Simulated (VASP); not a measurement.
Input of a VASP 6.6.1 run:

Contents of INCAR:

```
PREC = Accurate
ENCUT = 400
EDIFF = 1E-6
ISMEAR = -1
SIGMA = 0.02
LREAL = F
LASPH = T
NELM = 120
ALGO = Normal
ISIF = 2
LWAVE = F
LCHARG = T
GGA = PE
LELF = T
LVHAR = T
NBANDS = 48
GGA_COMPAT = F
```

The input KPOINTS:

```
Automatic mesh
0
Gamma
  2 2 2
```

The input POSCAR:

```
Si
1.0
    0.0000000000      5.4300000000      5.4300000000
    5.4300000000      0.0000000000      5.4300000000
    5.4300000000      5.4300000000      0.0000000000
Si
17
Direct
    0.0054042357      0.0053193370     -0.0206108656
    0.1268710866      0.1267283610      0.1153265193
   -0.0140511971     -0.0142169429      0.4886195212
    0.1097803867      0.1097730203      0.6116597606
    0.0028470534      0.4986507366      0.0017356354
    0.1339176796      0.6194095764      0.1217574586
    0.0050016575      0.4774193370      0.5078244936
    0.1268244936      0.6125569061      0.6297720074
    0.4987948435      0.0026996317      0.0017084715
    0.6194746777      0.1338369245      0.1217389503
    0.4774383057      0.0049220994      0.5078320442
    0.6127115101      0.1266534991      0.6297441068
    0.5047569061      0.5046683241      0.0072987109
    0.6291406077      0.6289947514      0.1321743094
    0.4988799263      0.4987086556      0.5058570902
    0.6195242173      0.6194402394      0.6364135359
    0.8562752302      0.8562759669      0.3579628913
```

Potentials or basis: VASP PAW PBE potentials, release 64 (Si).

The run is started by

```console
$ cat potpaw_PBE.64/Si/POTCAR > POTCAR
$ mpirun -np 1 vasp_std > vasp.out
```

Problem. What does it give for the pressure?

Solution. 5.0 GPa.

Problem. Estimate the band gap on the k mesh.

Solution. Zero (bands 34 and 35 overlap by 0.14 eV).

Stress tensor (GPa, compression positive):
```
 5.04 -0.23 -0.22
-0.23  5.04 -0.22
-0.22 -0.22  5.02
```

Caveat: the k points lie up to 0.50 Å⁻¹ apart.

The PBE single point behind this (17 atoms in its input) took 66 s on one MPI rank of Intel Xeon 8481C. The host was shared with other jobs.
